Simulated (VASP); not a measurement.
# H4Pt4CSe8: single point with PBE

System: H4Pt4CSe8, a slab with vacuum.

```
Pt Se C H
1.0
     7.50000    0.00000    0.00000
    -3.75000    6.49519    0.00000
     0.00000    0.00000   14.90000
Pt Se C H
4 8 1 4
Cartesian
  0.0813 -0.0087 1.9271
  -1.9957 3.3071 1.9161
  3.6735 0.0804 1.9888
  1.8558 3.3052 1.9770
  1.8299 1.0793 3.2813
  -0.0106 2.0813 0.7189
  -0.0496 4.3274 3.2258
  -1.9409 5.5237 0.5543
  5.5672 1.0408 3.1733
  3.5794 2.2202 0.6252
  3.8007 4.3225 3.3258
  1.8634 5.4238 0.7334
  -0.3398 2.6347 7.3640
  -0.3026 3.5849 6.8836
  -1.1091 2.0985 6.8134
  0.5868 2.0940 7.2375
  -0.6089 2.8362 8.3436
```

```
Program             : VASP 6.6.1
Task                : single point
Functional          : PBE
Potentials or basis : VASP PAW PBE potentials, release 64 (Pt, Se, C, H)
Cutoff              : 520 eV
k mesh              : 2 × 2 × 1
Occupations         : fermi-dirac, width 0.05 eV
Spin                : no spin polarisation
```

- Largest force: 2.484 eV/Å
- Band gap on the k mesh: 0.92 eV (least direct gap 1.10 eV)

Forces in eV/Å, atoms in the order of the input:
```
Pt  -2.104  0.009  1.321
Pt   1.505 -0.983 -0.616
Pt   0.446 -1.092 -1.165
Pt  -0.727 -0.478  0.821
Se   0.099  0.557  0.316
Se  -0.253  1.332 -0.800
Se  -0.406  0.258  0.223
Se   0.935 -0.882  0.158
Se   0.554  0.748  0.671
Se   0.880 -0.196 -0.029
Se  -0.670  0.361 -0.244
Se  -0.265  0.367 -0.660
C   -0.036 -0.520 -1.958
H    0.438  1.037 -0.640
H   -0.385 -0.362  0.158
H    0.498 -0.090  0.204
H   -0.508 -0.065  2.240
```

Levels at points of the mesh, in eV from the valence-band top:
```csv
k point,band 46,band 47,band 48,band 49,band 50,band 51
"(0.00, 0.00, 0.00)",-0.59,-0.07,0.00,2.14,2.19,2.24
"(0.50, 0.00, 0.00)",-0.32,-0.22,-0.17,1.14,1.18,1.37
"(0.00, 0.50, 0.00)",-0.33,-0.21,-0.17,1.06,1.24,1.35
"(0.50, 0.50, 0.00)",-0.25,-0.21,-0.17,0.92,1.35,1.56
```

Run time: 8.9 min on 1 thread of Intel(R) Xeon(R) Platinum 8488C (Sapphire Rapids) (shared host), peak memory 0.76 GiB.

Caveat: the k points lie up to 0.48 Å⁻¹ apart; the atoms stand as in a frame of molecular dynamics; spin-orbit coupling is left out, which moves the levels of the heavy elements.
